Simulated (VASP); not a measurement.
Runs of VASP 6.6.1 on BaF2. The structure is that of space group Fm-3m (No. 225), or close to it. The cells are those of the table. 

```csv
cell,gap on the mesh (eV),pressure (GPa)
"a = 4.264 Å, angles 60.0°, 3 atoms",(b),(a)
"a = 4.201 Å, angles 60.0°, 3 atoms",(c),13.4
"a = 4.498 Å, angles 60.0°, 3 atoms",6.43,-1.9
"a = 4.553 Å, angles 60.0°, 3 atoms",6.27,-3.4
"a = 4.384 Å, angles 60.0°, 3 atoms",6.78,2.3
```

Alike in all rows: task single point; level PBE; potentials or basis VASP PAW PBE potentials, release 64 (Ba_sv, F); no spin polarisation; k mesh 6 × 6 × 6; cutoff (eV) 600; smearing gaussian 0.01 eV.

Task: Estimate the missing entries.

Result: (a) 8.8; (b) 7.15; (c) 7.34.

Caveats: spin-orbit coupling is left out, which moves the levels of the heavy elements; the cell stands under pressure (at least some runs); the cell stands under tension (at least some runs).

A k mesh can miss the band edges, and the runs leave out spin-orbit coupling on Ba.

Time and hardware: 5 timed runs behind this (PBE single point; inputs of 3 atoms) took 10 to 13 s of wall time each (median 12 s), on one MPI rank of Intel Xeon 6975P-C (Granite Rapids). Launch command: `mpirun -np 1 vasp_std > vasp.out`. The hosts were shared with other jobs, which can slow a run.
